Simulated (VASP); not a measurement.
## Be2ZnTe5: single point with PBE

The system is Be2ZnTe5.

```
Be Zn Te
1.0
     2.79232   -4.66231    0.00000
     2.79232    4.66231    0.00000
     0.00000    0.00000    8.13001
Be Zn Te
2 1 5
Direct
  0.30058 0.30058 0.50000
  0.69942 0.69942 0.50000
  0.00000 0.00000 0.00000
  0.84496 0.15504 0.69735
  0.15504 0.84496 0.69735
  0.84496 0.15504 0.30265
  0.15504 0.84496 0.30265
  0.50000 0.50000 0.00000
```

The cell was generated, and may not be a known phase.

| Quantity | Value |
| --- | --- |
| Program | VASP 6.6.1 |
| Task | single point |
| Functional | PBE |
| Potentials or basis | VASP PAW PBE potentials, release 64 (Be, Zn, Te) |
| Cutoff | 600 eV |
| k mesh | 3 × 3 × 3 |
| Occupations | gaussian, width 0.2 eV |
| Spin | no spin polarisation |
| Dipole correction | no |
| Further INCAR settings | ALGO = Normal; EDIFF = 1e-06; NBANDS = 33 |

```json
{
 "Pressure": "-0.2 GPa",
 "Largest force": "0.063 eV/Å",
 "Band gap on the k mesh": "zero (bands 23 and 24 overlap by 0.60 eV)"
}
```

Forces on the atoms (eV/Å):
```
Be   0.051  0.000  0.000
Be  -0.051  0.000  0.000
Zn   0.000  0.000  0.000
Te   0.000 -0.063 -0.006
Te   0.000  0.063 -0.006
Te   0.000 -0.063  0.006
Te   0.000  0.063  0.006
Te   0.000  0.000  0.000
```

Stress tensor (GPa, compression positive):
```
-0.37  0.00  0.00
 0.00 -0.26  0.00
 0.00  0.00  0.08
```

Levels at points of the mesh, in eV from the Fermi level:
```csv
k point,band 21,band 22,band 23,band 24,band 25,band 26
"(0.00, 0.00, 0.00)",-1.70,-1.69,-0.59,-0.12,-0.08,0.56
```

It took 79 s on 1 thread of Intel Xeon 8481C, with other jobs on the host, peak memory 0.43 GiB.

Caveat: the k points lie up to 0.44 Å⁻¹ apart, too coarse for converged energies and pressures of a metal; semilocal functionals underestimate gaps, and a narrow one can read as zero; spin-orbit coupling is left out, which moves the levels of the heavy elements.
